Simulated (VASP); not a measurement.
# HfS2 in VASP: single point with PBEsol+D3(BJ)

Aim: the single point of HfS2 with PBEsol+D3(BJ).

Program: VASP 6.6.1. These are calculated values, not measurements. Logs are shortened: lines on timing, memory, paths and dates and some standing lists are left out, and cuts for length are marked.

## 1. The cell of the first run

The cell holds a slab with vacuum, 3 atoms: a = 3.570 Å, b = 3.570 Å, c = 24.700 Å, α = 90.00°, β = 90.00°, γ = 120.00°.

## 2. Single point, PBEsol+D3(BJ)

The input, INCAR:

```
SYSTEM = HfS2
PREC = Accurate
ENCUT = 400
EDIFF = 1E-6
ISMEAR = 0
SIGMA = 0.04
LREAL = .False.
LASPH = .True.
NELM = 120
ALGO = Normal
ISIF = 2
LWAVE = .False.
LCHARG = .False.
LDIPOL = .True.
IDIPOL = 3
DIPOL = 0.5 0.5 0.632
GGA = PS
IVDW = 12
NBANDS = 18
GGA_COMPAT = .False.
NELMDL = -8
```

The input, KPOINTS:

```
Automatic mesh
0
Gamma
  12 12 1
  0 0 0
```

The input, POSCAR:

```
HfS2
1.0
    3.5697200670      0.0000000000      0.0000000000
   -1.7848600335      3.0914682624      0.0000000000
    0.0000000000      0.0000000000     24.7000000000
S Hf
2 1
Direct
    0.3333333333      0.6666666667      0.5730172199
    0.0000000000      0.0000000000      0.6908101338
    0.6666666667      0.3333333333      0.6320077069
```

Potentials or basis: VASP PAW PBE potentials, release 64 (S, Hf_pv).

On the command line:

```
cat potpaw_PBE.64/S/POTCAR potpaw_PBE.64/Hf_pv/POTCAR > POTCAR
mpirun -np 1 vasp_std > vasp.out
```

OUTCAR:

```text
SYSTEM = HfS2
   PREC = Accurate
   ENCUT = 400
   EDIFF = 1E-6
   ISMEAR = 0
   LREAL = .False.
   LASPH = .True.
   NELM = 120
   ISIF = 2
   GGA = PS
   IVDW = 12
   NELMDL = -8
 IVDW          = 12

 ion  position               nearest neighbor table
   1  0.333  0.667  0.573-   3 2.52   3 2.52   3 2.52
   2  0.000  0.000  0.691-   3 2.52   3 2.52   3 2.52
   3  0.667  0.333  0.632-   2 2.52   2 2.52   2 2.52   1 2.52   1 2.52   1 2.52

  LATTYP: Found a hexagonal cell.
 ALAT       =     3.5697200670
 C/A-ratio  =     6.9193100681

  Lattice vectors:

 A1 = (   3.5697200670,   0.0000000000,   0.0000000000)
 A2 = (  -1.7848600335,   3.0914682624,   0.0000000000)
 A3 = (   0.0000000000,   0.0000000000,  24.7000000000)

Analysis of symmetry for initial positions (statically):
=====================================================================
 Subroutine PRICEL returns:
 Original cell was already a primitive cell.

 Routine SETGRP: Setting up the symmetry group for a
 hexagonal supercell.

 Subroutine GETGRP returns: Found  6 space group operations
 (whereof  6 operations were pure point group operations)
 out of a pool of 24 trial point group operations.

The static configuration has the point symmetry C_3v.

Analysis of symmetry for dynamics (positions and initial velocities):
=====================================================================
 Subroutine PRICEL returns:
 Original cell was already a primitive cell.

 Routine SETGRP: Setting up the symmetry group for a
 hexagonal supercell.

 Subroutine GETGRP returns: Found  6 space group operations
 (whereof  6 operations were pure point group operations)
 out of a pool of 24 trial point group operations.

The dynamic configuration has the point symmetry C_3v.

 Subroutine INISYM returns: Found  6 space group operations
 (whereof  6 operations are pure point group operations),
 and found     1 'primitive' translations

----------------------------------------------------------------------------------------

                                     Primitive cell

  volume of cell :     272.5812

  direct lattice vectors                    reciprocal lattice vectors
     3.569720067  0.000000000  0.000000000     0.280134011  0.161735447  0.000000000
    -1.784860033  3.091468262  0.000000000     0.000000000  0.323470893  0.000000000
     0.000000000  0.000000000 24.700000000     0.000000000  0.000000000  0.040485830

  length of vectors
     3.569720067  3.569720067 24.700000000     0.323470893  0.323470893  0.040485830

  position of ions in fractional coordinates (direct lattice)
     0.333333333  0.666666667  0.573017220
     0.000000000  0.000000000  0.690810134
     0.666666667  0.333333333  0.632007707

  ion indices of the primitive-cell ions
   primitive index   ion index
                 1           1
                 2           2
                 3           3

----------------------------------------------------------------------------------------

 KPOINTS: Automatic mesh

Automatic generation of k-mesh.
 Grid dimensions read from file:
 generate k-points for:   12   12    1

 Generating k-lattice:

  Cartesian coordinates                     Fractional coordinates (reciprocal lattice)
     0.023344501  0.013477954  0.000000000     0.083333333 -0.000000000  0.000000000
     0.000000000  0.026955908  0.000000000     0.000000000  0.083333333  0.000000000
     0.000000000  0.000000000  0.040485830     0.000000000  0.000000000  1.000000000

  Length of vectors
     0.026955908  0.026955908  0.040485830

  Shift w.r.t. Gamma in fractional coordinates (k-lattice)
     0.000000000  0.000000000  0.000000000

 Subroutine IBZKPT returns following result:
 ===========================================

 Found     19 irreducible k-points:

 Following reciprocal coordinates:
            Coordinates               Weight
  0.000000  0.000000  0.000000      1.000000
  0.083333  0.000000  0.000000      6.000000
  0.166667  0.000000  0.000000      6.000000
  0.250000 -0.000000  0.000000      6.000000
  0.333333 -0.000000  0.000000      6.000000
  0.416667 -0.000000  0.000000      6.000000
[... 11 lines left out ...]
  0.333333  0.250000  0.000000     12.000000
  0.333333  0.333333  0.000000      2.000000
   k-points           NKPTS =     19   k-points in BZ     NKDIM =     19   number of bands    NBANDS=     18
   number of dos      NEDOS =    301   number of ions     NIONS =      3
   total plane-waves  NPLWV =  93312
   dimension x,y,z NGX =    24 NGY =   24 NGZ =  162
   dimension x,y,z NGXF=    48 NGYF=   48 NGZF=  324
   ions per type =               2   1
   NGX,Y,Z   is equivalent  to a cutoff of  11.18, 11.18, 10.90 a.u.
   NGXF,Y,Z  is equivalent  to a cutoff of  22.35, 22.35, 21.81 a.u.
 SYSTEM =  HfS2
   PREC   = accura    normal or accurate (medium, high low for compatibility)
   ISTART =      0    job   : 0-new  1-cont  2-samecut
   ICHARG =      2    charge: 1-file 2-atom 10-const
   ISPIN  =      1    spin polarized calculation?
   LNONCOLLINEAR =      F non collinear calculations
   LSORBIT =      F    spin-orbit coupling
   LASPH  =      T    aspherical Exc in radial PAW
   ENCUT  =  400.0 eV  29.40 Ry    5.42 a.u.   5.82  5.82 40.28*2*pi/ulx,y,z
   NELM   =    120;   NELMIN=  2; NELMDL= -8     # of ELM steps
   EDIFF  = 0.1E-05   stopping-criterion for ELM
   LREAL  =      F    real-space projection
   EDIFFG = 0.1E-04   stopping-criterion for IOM
   NSW    =      0    number of steps for IOM
   IBRION =     -1    ionic relax: 0-MD 1-quasi-New 2-CG
   NFREE  =      0    steps in history (QN), initial steepest desc. (CG)
   ISIF   =      2    stress and relaxation
   ISYM   =      2    0-nonsym 1-usesym 2-fastsym
   POTIM  = 0.5000    time-step for ionic-motion
   TEBEG  =    0.0;   TEEND  =   0.0 temperature during run
   PSTRESS=    0.0 pullay stress
   NELECT =      22.0000    total number of electrons
   NUPDOWN=      -1.0000    fix difference up-down
   EMIN   =  10.00;   EMAX   =-10.00  energy-range for DOS
   EFERMI =   0.00;   METHOD = LEGACY
   ISMEAR =     0;   SIGMA  =   0.04  broadening in eV -4-tet -1-fermi 0-gaus
   EFERMI_NEDOS =   21; number of points for ismear=-14 and -15
   IALGO  =     38    algorithm
   IMIX   =      4    mixing-type and parameters
     AMIX     =   0.40;   BMIX     =  1.00
     AMIX_MAG =   1.60;   BMIX_MAG =  1.00
  volume/ion in A,a.u.               =      90.86       613.16
  Fermi-wavevector in a.u.,A,eV,Ry     =   0.707485  1.336952  6.810188  0.500535
  Thomas-Fermi vector in A             =   1.793546
   LORBIT       =      0    0 simple, 1 ext, 2 COOP (PROOUT), +10 PAW based schemes
   GGA     = PS    functional components
   LHFCALC =     F    Hartree Fock is set to
   AEXX    =    0.0000 exact exchange contribution
   IVDW    =    12    specifies the selected vdW correction
   LEPSILON=     F    determine dielectric tensor
   LRPA    =     F    only Hartree local field effects (RPA)
 non-spin polarized calculation
 Gauss-broadening in eV      SIGMA  =   0.04
  energy-cutoff  :      400.00
  volume of cell :      272.58
 maximum number of plane-waves:      4980
 NGX is ok and might be reduce to    24
   NGX = 11   NGY = 11   NGZ = 81

 number of electron      22.0000001 magnetization

 dipolmoment           0.000000      0.000000     -0.000929 electrons x Angstroem

 Free energy of the ion-electron system (eV)
  ---------------------------------------------------
  ext. energy  EPLUGINS =         0.00000000
  ---------------------------------------------------
  free energy    TOTEN  =       -24.02700070 eV

  energy without entropy =      -24.02700070  energy(sigma->0) =      -24.02700070

 E-fermi :  -3.7336     XC(G=0):  -2.7381

 val. band max:       -3.9345529518   @ k =   0.0000   0.0000   0.0000
 cond. band min:      -2.9037908185   @ k =   0.5000  -0.0000   0.0000
 fundamental gap:      1.0307621332
 Fermi energy:        -3.7335985555

 k-point     1 :       0.0000    0.0000    0.0000
  band No.  band energies     occupation
      1     -34.4938      2.00000
      2     -34.3673      2.00000
      3     -34.3673      2.00000
      4     -16.9933      2.00000
      5     -15.5227      2.00000
      6      -8.2995      2.00000
[... 10 lines left out ...]
     17       1.8129      0.00000
     18       1.9456      0.00000

 k-point     2 :       0.0833    0.0000    0.0000
  band No.  band energies     occupation
      1     -34.4906      2.00000
      2     -34.3835      2.00000
      3     -34.3709      2.00000
      4     -16.9057      2.00000
      5     -15.5267      2.00000
      6      -8.2025      2.00000
[... 10 lines left out ...]
     17       1.7692      0.00000
     18       2.1375      0.00000

 k-point     3 :       0.1667    0.0000    0.0000
  band No.  band energies     occupation
      1     -34.4821      2.00000
      2     -34.4273      2.00000
      3     -34.3808      2.00000
      4     -16.6593      2.00000
      5     -15.5364      2.00000
      6      -7.9398      2.00000
[... 10 lines left out ...]
     17       2.2358      0.00000
     18       2.5635      0.00000

 k-point     4 :       0.2500   -0.0000    0.0000
  band No.  band energies     occupation
      1     -34.4873      2.00000
      2     -34.4693      2.00000
      3     -34.3941      2.00000
      4     -16.3075      2.00000
      5     -15.5402      2.00000
      6      -7.7553      2.00000
[... 270 lines left out ...]
      4     -15.5295      2.00000
      5     -15.5102      2.00000
      6      -8.1216      2.00000
[... 10 lines left out ...]
     17       3.9652      0.00000
     18       4.1891      0.00000

 k-point    18 :       0.3333    0.2500    0.0000
  band No.  band energies     occupation
      1     -34.5593      2.00000
      2     -34.4912      2.00000
      3     -34.4420      2.00000
      4     -15.5121      2.00000
      5     -15.3588      2.00000
      6      -8.2144      2.00000
[... 10 lines left out ...]
     17       3.9760      0.00000
     18       4.3675      0.00000

 k-point    19 :       0.3333    0.3333    0.0000
  band No.  band energies     occupation
      1     -34.5302      2.00000
      2     -34.5299      2.00000
      3     -34.4406      2.00000
      4     -15.4148      2.00000
      5     -15.3968      2.00000
      6      -7.8600      2.00000
[... 10 lines left out ...]
     17       4.0373      0.00000
     18       5.2048      0.00000

------------------------ aborting loop because EDIFF is reached ----------------------------------------

 vacuum level on the upper side and lower side of the slab       (xc-potential included)        -0.018        -0.003

 Edisp (eV)   -0.57155

 E8    (eV) :    -0.3905

  FORCE on cell =-STRESS in cart. coord.  units (eV):
  Direction    XX          YY          ZZ          XY          YZ          ZX
  --------------------------------------------------------------------------------------
  -------------------------------------------------------------------------------------
  Total      -0.18374    -0.18374    -0.14641     0.00000     0.00000    -0.00000
  in kB      -1.07996    -1.07996    -0.86054     0.00000     0.00000    -0.00000
  external pressure =       -1.01 kB  Pullay stress =        0.00 kB

 VOLUME and BASIS-vectors are now :
 -----------------------------------------------------------------------------
  energy-cutoff  :      400.00
  volume of cell :      272.58
      direct lattice vectors                 reciprocal lattice vectors
     3.569720067  0.000000000  0.000000000     0.280134011  0.161735447  0.000000000
    -1.784860033  3.091468262  0.000000000     0.000000000  0.323470893  0.000000000
     0.000000000  0.000000000 24.700000000     0.000000000  0.000000000  0.040485830

 POSITION                                       TOTAL-FORCE (eV/Angst)
 -----------------------------------------------------------------------------------
     -0.00000      2.06098     14.15353         0.000000     -0.000000      0.062709
      0.00000      0.00000     17.06301        -0.000000     -0.000000     -0.019184
      1.78486      1.03049     15.61059        -0.000000      0.000000     -0.043524
 -----------------------------------------------------------------------------------
    total drift:                                0.000000      0.000000      0.001036

  FREE ENERGIE OF THE ION-ELECTRON SYSTEM (eV)
  ---------------------------------------------------
  free  energy   TOTEN  =       -24.5985527259 eV

  energy  without entropy=      -24.5985527259  energy(sigma->0) =      -24.59855273

 vacuum level on the upper side and lower side of the slab         2.253         2.275
```

It took 3.1 min on 1 thread of Intel Xeon 8259CL, shared host; peak memory 0.3 GiB.

Results:

```yaml
Free_energy: -24.5986 eV
Largest_force: 0.063 eV/Å
Band_gap_on_the_k_mesh: 1.03 eV (least direct gap 1.98 eV)
Dispersion_energy_per_atom: -0.191 eV
```

Forces on the atoms (eV/Å):
```
S    0.000  0.000  0.063
S    0.000  0.000 -0.019
Hf   0.000  0.000 -0.044
```

Levels at points of the mesh, in eV from the valence-band top:
| k point | band 7 | band 8 | band 9 | band 10 | band 11 | band 12 | band 13 | band 14 | band 15 | band 16 |
| --- | --- | --- | --- | --- | --- | --- | --- | --- | --- | --- |
| (0.00, 0.00, 0.00) | -2.69 | -2.69 | -1.07 | 0.00 | 0.00 | 1.98 | 1.98 | 2.65 | 5.34 | 5.75 |
| (0.50, 0.00, 0.00) | -3.22 | -2.53 | -2.53 | -1.44 | -1.07 | 1.03 | 4.23 | 4.36 | 6.13 | 6.34 |

Caveat: the PAW data sets were made with another functional, which shifts forces and pressure a little; spin-orbit coupling is left out, which moves the levels of the heavy elements.
